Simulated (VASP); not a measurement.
# ZnSe in VASP: notebook

Runs on ZnSe. Level: PBE+D3(BJ). Tasks: single point.

Everything below comes from runs of VASP 6.6.1. Logs are shortened: lines on timing, memory, paths and dates and some standing lists are left out, and cuts for length are marked.

**1. The cell of the first run**

The cell holds a slab with vacuum, 2 atoms: a = 3.811 Å, b = 3.811 Å, c = 28.000 Å, α = 90.00°, β = 90.00°, γ = 120.00°.

**2. Single point, PBE+D3(BJ)**

The input, INCAR:

```
SYSTEM = ZnSe
ALGO = Normal
DIPOL = 0.5 0.5 0.500
EDIFF = 1E-6
ENCUT = 400
GGA = PE
GGA_COMPAT = .False.
IDIPOL = 3
ISIF = 2
ISMEAR = 0
IVDW = 12
LASPH = .True.
LCHARG = .True.
LDIPOL = .True.
LELF = .True.
LREAL = .False.
LVACPOTAV = .True.
LVHAR = .True.
LWAVE = .False.
NBANDS = 16
NELM = 120
NELMDL = -8
PREC = Accurate
SIGMA = 0.02
```

The input, KPOINTS:

```
k-points
0
Gamma
  9 9 1
  0 0 0
```

The input, POSCAR:

```
ZnSe
1.0
    3.8110000000      0.0000000000      0.0000000000
   -1.9055000000      3.3004228138      0.0000000000
    0.0000000000      0.0000000000     28.0000000000
Zn Se
1 1
Direct
    0.3333333333      0.6666666667      0.5153035714
    0.6666666667      0.3333333333      0.4846964286
```

Potentials or basis: VASP PAW PBE potentials, release 64 (Zn, Se).

Started as:

```console
$ cat potpaw_PBE.64/Zn/POTCAR potpaw_PBE.64/Se/POTCAR > POTCAR
$ mpirun -np 1 vasp_std > vasp.out
```

OUTCAR:

```text
SYSTEM = ZnSe
   EDIFF = 1E-6
   ENCUT = 400
   GGA = PE
   ISIF = 2
   ISMEAR = 0
   IVDW = 12
   LASPH = .True.
   LREAL = .False.
   NELM = 120
   NELMDL = -8
   PREC = Accurate
 IVDW          = 12

 ion  position               nearest neighbor table
   1  0.333  0.667  0.515-   2 2.36   2 2.36   2 2.36
   2  0.667  0.333  0.485-   1 2.36   1 2.36   1 2.36

  LATTYP: Found a hexagonal cell.
 ALAT       =     3.8110000000
 C/A-ratio  =     7.3471529782

  Lattice vectors:

 A1 = (   3.8110000000,   0.0000000000,   0.0000000000)
 A2 = (  -1.9055000000,   3.3004228138,   0.0000000000)
 A3 = (   0.0000000000,   0.0000000000,  28.0000000000)

Analysis of symmetry for initial positions (statically):
=====================================================================
 Subroutine PRICEL returns:
 Original cell was already a primitive cell.

 Routine SETGRP: Setting up the symmetry group for a
 hexagonal supercell.

 Subroutine GETGRP returns: Found  6 space group operations
 (whereof  6 operations were pure point group operations)
 out of a pool of 24 trial point group operations.

The static configuration has the point symmetry C_3v.

Analysis of symmetry for dynamics (positions and initial velocities):
=====================================================================
 Subroutine PRICEL returns:
 Original cell was already a primitive cell.

 Routine SETGRP: Setting up the symmetry group for a
 hexagonal supercell.

 Subroutine GETGRP returns: Found  6 space group operations
 (whereof  6 operations were pure point group operations)
 out of a pool of 24 trial point group operations.

The dynamic configuration has the point symmetry C_3v.

 Subroutine INISYM returns: Found  6 space group operations
 (whereof  6 operations are pure point group operations),
 and found     1 'primitive' translations

----------------------------------------------------------------------------------------

                                     Primitive cell

  volume of cell :     352.1815

  direct lattice vectors                    reciprocal lattice vectors
     3.811000000  0.000000000  0.000000000     0.262398321  0.151495741  0.000000000
    -1.905500000  3.300422814  0.000000000     0.000000000  0.302991482  0.000000000
     0.000000000  0.000000000 28.000000000     0.000000000  0.000000000  0.035714286

  length of vectors
[... 71 lines left out ...]
   EDIFFG = 0.1E-04   stopping-criterion for IOM
   NSW    =      0    number of steps for IOM
   IBRION =     -1    ionic relax: 0-MD 1-quasi-New 2-CG
   NFREE  =      0    steps in history (QN), initial steepest desc. (CG)
   ISIF   =      2    stress and relaxation
   ISYM   =      2    0-nonsym 1-usesym 2-fastsym
   POTIM  = 0.5000    time-step for ionic-motion
   TEBEG  =    0.0;   TEEND  =   0.0 temperature during run
   PSTRESS=    0.0 pullay stress
   NELECT =      18.0000    total number of electrons
   NUPDOWN=      -1.0000    fix difference up-down
   EMIN   =  10.00;   EMAX   =-10.00  energy-range for DOS
   EFERMI =   0.00;   METHOD = LEGACY
   ISMEAR =     0;   SIGMA  =   0.02  broadening in eV -4-tet -1-fermi 0-gaus
   EFERMI_NEDOS =   21; number of points for ismear=-14 and -15
   IALGO  =     38    algorithm
   IMIX   =      4    mixing-type and parameters
     AMIX     =   0.40;   BMIX     =  1.00
     AMIX_MAG =   1.60;   BMIX_MAG =  1.00
  volume/ion in A,a.u.               =     176.09      1188.32
  Fermi-wavevector in a.u.,A,eV,Ry     =   0.607543  1.148089  5.022021  0.369108
  Thomas-Fermi vector in A             =   1.662043
   LORBIT       =      0    0 simple, 1 ext, 2 COOP (PROOUT), +10 PAW based schemes
   GGA     = PE    functional components
   LHFCALC =     F    Hartree Fock is set to
   AEXX    =    0.0000 exact exchange contribution
   IVDW    =    12    specifies the selected vdW correction
   LEPSILON=     F    determine dielectric tensor
   LRPA    =     F    only Hartree local field effects (RPA)
 non-spin polarized calculation
 Gauss-broadening in eV      SIGMA  =   0.02
  energy-cutoff  :      400.00
  volume of cell :      352.18
 maximum number of plane-waves:      6416
 NGX is ok and might be reduce to    28
   NGX = 13   NGY = 13   NGZ = 91

 dipolmoment           0.000000      0.000000      0.000006 electrons x Angstroem

 number of electron      18.0000002 magnetization

 dipolmoment           0.000000      0.000000     -0.124259 electrons x Angstroem

 Free energy of the ion-electron system (eV)
  ---------------------------------------------------
  ext. energy  EPLUGINS =         0.00000000
  ---------------------------------------------------
  free energy    TOTEN  =        -5.21772831 eV

  energy without entropy =       -5.21772831  energy(sigma->0) =       -5.21772831

 E-fermi :  -3.6601     XC(G=0):  -1.6347

 val. band max:       -3.8013373271   @ k =   0.0000   0.0000   0.0000
 cond. band min:      -2.1606647719   @ k =   0.0000   0.0000   0.0000
 fundamental gap:      1.6406725552
 Fermi energy:        -3.6601331117

 k-point     1 :       0.0000    0.0000    0.0000
  band No.  band energies     occupation
      1     -16.8493      2.00000
      2     -10.6428      2.00000
      3     -10.6428      2.00000
      4     -10.4326      2.00000
      5     -10.2984      2.00000
      6     -10.2984      2.00000
[... 205 lines left out ...]
      3     -10.3702      2.00000
      4     -10.3520      2.00000
      5     -10.2820      2.00000
      6      -9.9459      2.00000
[... 8 lines left out ...]
     15       4.2295      0.00000
     16       4.6270      0.00000

------------------------ aborting loop because EDIFF is reached ----------------------------------------

 Edisp (eV)   -0.31181

 E8    (eV) :    -0.1403

  FORCE on cell =-STRESS in cart. coord.  units (eV):
  Direction    XX          YY          ZZ          XY          YZ          ZX
  --------------------------------------------------------------------------------------
  -------------------------------------------------------------------------------------
  Total       1.90676     1.90676    -0.64364     0.00000     0.00000     0.00000
  in kB       8.67442     8.67442    -2.92809     0.00000     0.00000     0.00000
  external pressure =        4.81 kB  Pullay stress =        0.00 kB

 VOLUME and BASIS-vectors are now :
 -----------------------------------------------------------------------------
  energy-cutoff  :      400.00
  volume of cell :      352.18
      direct lattice vectors                 reciprocal lattice vectors
     3.811000000  0.000000000  0.000000000     0.262398321  0.151495741  0.000000000
    -1.905500000  3.300422814  0.000000000     0.000000000  0.302991482  0.000000000
     0.000000000  0.000000000 28.000000000     0.000000000  0.000000000  0.035714286

 POSITION                                       TOTAL-FORCE (eV/Angst)
 -----------------------------------------------------------------------------------
     -0.00000      2.20028     14.42850         0.000000     -0.000000     -0.676749
      1.90550      1.10014     13.57150        -0.000000      0.000000      0.676749
 -----------------------------------------------------------------------------------
    total drift:                               -0.000004      0.000004      0.001316

  FREE ENERGIE OF THE ION-ELECTRON SYSTEM (eV)
  ---------------------------------------------------
  free  energy   TOTEN  =        -5.5295380701 eV

  energy  without entropy=       -5.5295380701  energy(sigma->0) =       -5.52953807

 vacuum level on the upper side and lower side of the slab        -0.063         1.725
```

OSZICAR:

```text
N       E                     dE             d eps       ncg     rms          rms(c)
DAV:   1     0.856551172883E+02    0.85655E+02   -0.54231E+03   400   0.639E+02
DAV:   2     0.431977051254E+01   -0.81335E+02   -0.76563E+02   472   0.161E+02
DAV:   3    -0.550444205410E+01   -0.98242E+01   -0.97574E+01   416   0.537E+01
[... 17 lines left out ...]
DAV:  21    -0.521770622361E+01   -0.31376E-04   -0.14960E-06   376   0.836E-03    0.703E-04
DAV:  22    -0.521772192772E+01   -0.15704E-04   -0.75492E-07   400   0.338E-03    0.646E-04
DAV:  23    -0.521772504095E+01   -0.31132E-05   -0.50490E-08   360   0.101E-03    0.261E-04
DAV:  24    -0.521772766332E+01   -0.26224E-05   -0.47904E-08   344   0.910E-04    0.235E-04
DAV:  25    -0.521772831128E+01   -0.64795E-06   -0.88981E-09   376   0.525E-04
   1 F= -.55295381E+01 E0= -.55295381E+01  d E =-.626379E-25
```

stdout:

```text
POSCAR found type information on POSCAR ZnSe
 POSCAR found :  2 types and       2 ions
 scaLAPACK will be used
 LDA part: xc-table for (Slater+PW92), standard interpolation
 POSCAR, INCAR and KPOINTS ok, starting setup
 FFT: planning ... GRIDC
 FFT: planning ... GRID_SOFT
 FFT: planning ... GRID
 WAVECAR not read
 entering main loop
 -----------------------------------------------------------------------------
|                                                                             |
|           W    W    AA    RRRRR   N    N  II  N    N   GGGG   !!!           |
|           W    W   A  A   R    R  NN   N  II  NN   N  G    G  !!!           |
|           W    W  A    A  R    R  N N  N  II  N N  N  G       !!!           |
|           W WW W  AAAAAA  RRRRR   N  N N  II  N  N N  G  GGG   !            |
|           WW  WW  A    A  R   R   N   NN  II  N   NN  G    G                |
|           W    W  A    A  R    R  N    N  II  N    N   GGGG   !!!           |
|                                                                             |
|     Did not find any points to average over, which means that no vacuum     |
|     field-free region was found. Please increase the size of  your cell     |
|     in the dimension of the dipole correction to obtain accurate            |
|     workfunction values.                                                    |
|                                                                             |
 -----------------------------------------------------------------------------
```

It took 68 s on 1 thread of Intel Xeon 8481C, shared host; peak memory 0.37 GiB.

What came out:

```yaml
Free_energy: -5.5295 eV
Largest_force: 0.677 eV/Å
Band_gap_on_the_k_mesh: 1.64 eV
Dispersion_energy_per_atom: -0.156 eV
```

Forces in eV/Å, atoms in the order of the input:
```
Zn   0.000  0.000 -0.677
Se   0.000  0.000  0.677
```

**3. Single point, PBE+D3(BJ)**

This run uses another cell than the first one.

The input, INCAR:

```
SYSTEM = ZnSe
PREC = Accurate
ENCUT = 400
EDIFF = 1E-6
ISMEAR = 0
SIGMA = 0.02
LREAL = .FALSE.
LASPH = .TRUE.
NELM = 120
ALGO = Normal
ISIF = 2
LWAVE = .FALSE.
LCHARG = .TRUE.
LDIPOL = .TRUE.
IDIPOL = 3
DIPOL = 0.5 0.5 0.500
GGA = PE
IVDW = 12
LELF = .TRUE.
LVHAR = .TRUE.
LVACPOTAV = .TRUE.
NBANDS = 16
GGA_COMPAT = .FALSE.
NELMDL = -8
```

The input, KPOINTS:

```
Automatic mesh
0
G
  9 9 1
  0 0 0
```

The input, POSCAR:

```
ZnSe
1.0
    4.0720000000      0.0000000000      0.0000000000
   -2.0360000000      3.5264554442      0.0000000000
    0.0000000000      0.0000000000     28.0000000000
Zn Se
1 1
Direct
    0.3333333333      0.6666666667      0.5127500000
    0.6666666667      0.3333333333      0.4872500000
```

Potentials or basis: VASP PAW PBE potentials, release 64 (Zn, Se).

Started as:

```console
$ cat potpaw_PBE.64/Zn/POTCAR potpaw_PBE.64/Se/POTCAR > POTCAR
$ mpirun -np 1 vasp_std > vasp.out
```

Run time: 2.4 min. Hardware: 1 thread of Intel Xeon 8481C, shared host; peak memory 0.41 GiB.

It converged, with:

```yaml
Free_energy: -5.6770 eV
Largest_force: 0.799 eV/Å
Band_gap_on_the_k_mesh: 1.83 eV
Dispersion_energy_per_atom: -0.134 eV
```

Forces on the atoms (eV/Å):
```
Zn   0.000  0.000 -0.799
Se   0.000  0.000  0.799
```

Levels at points of the mesh, in eV from the valence-band top:
```tsv
k point	band 7	band 8	band 9	band 10	band 11	band 12
(0.00, 0.00, 0.00)	-2.10	0.00	0.00	1.83	3.86	4.82
```

(Part 1 of 2 ends here.)
